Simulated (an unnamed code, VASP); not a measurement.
## Sn in VASP and in the unnamed code

```
Sn
1.0
    -1.70320    1.75155    2.30674
     1.70320   -1.75155    2.30674
     1.70320    1.75155   -2.30674
Sn
1
Direct
  0.00000 0.00000 0.00000
```

Change from the starting cell: volume scaled by 0.96.

Alike in both runs: task single point; functional PBEsol; k mesh 16 × 16 × 16; occupations fermi-dirac, width 0.03 eV; no spin polarisation.

|  | VASP | unnamed code |
| --- | --- | --- |
| version | VASP 6.6.1 | unnamed code |
| potentials or method | VASP PAW PBE potentials, release 64 (Sn_d), cutoff 520 eV | all-electron LAPW, scalar-relativistic |

```csv
,VASP,unnamed code,unnamed code less VASP
pressure (GPa),-2.0,-1.9,+0.05
"traceless stress, the component that is largest in VASP (GPa)",0.38,0.38,0.000
```

VASP's potentials were made for PBE, not for PBEsol. The unnamed code ran all-electron here, and VASP with PAW potentials.
